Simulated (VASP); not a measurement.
Crystal: TiRh3.

```xyz
4
Lattice="3.8220 0.0000 0.0000 0.0000 3.8220 0.0000 0.0000 0.0000 3.8220" Properties=species:S:1:pos:R:3 pbc="T T T"
Ti    0.0000    0.0000    0.0000
Rh    0.0000    1.9110    1.9110
Rh    1.9110    0.0000    1.9110
Rh    1.9110    1.9110    0.0000
```

```yaml
Program: VASP 6.6.1
Task: relaxation of cell and atoms
Functional: PBEsol
Potentials_or_basis: VASP PAW PBE potentials, release 64 (Ti_sv, Rh_pv)
Cutoff: 500 eV
k_mesh: 5 × 5 × 5
Occupations: gaussian, width 0.1 eV
Spin: no spin polarisation
```

At the start: pressure -4.5 GPa; volume 13.96 Å³/atom.

Where does the relaxation end?

Over 3 steps the energy falls by 3.5 meV/atom and the volume is 13.71 Å³/atom (-1.8 %); space group Pm-3m (No. 221, to 0.1 Å) before and after.

The path:
```csv
step,energy change (eV),largest force (eV/Å),pressure (GPa),volume (Å³)
1,0.0000,0.0000,-4.47,55.83
2,0.0559,0.0000,11.11,52.74
3,-0.0140,0.0000,-0.06,54.85
```

Final structure:
```xyz
4
Lattice="3.7996 0.0000 0.0000 0.0000 3.7996 0.0000 0.0000 0.0000 3.7996" Properties=species:S:1:pos:R:3 pbc="T T T"
Ti    0.0000    0.0000    0.0000
Rh    0.0000    1.8998    1.8998
Rh    1.8998    0.0000    1.8998
Rh    1.8998    1.8998    0.0000
```

Caveat: the PAW data sets were made with another functional, which shifts forces and pressure a little.

The PBEsol cell relaxation behind this (4 atoms in its input) needed 63 s of wall time on one MPI rank of Intel Xeon (Emerald Rapids). Command: `mpirun -np 1 vasp_std > vasp.out`. The host was shared with other jobs, which can slow a run.
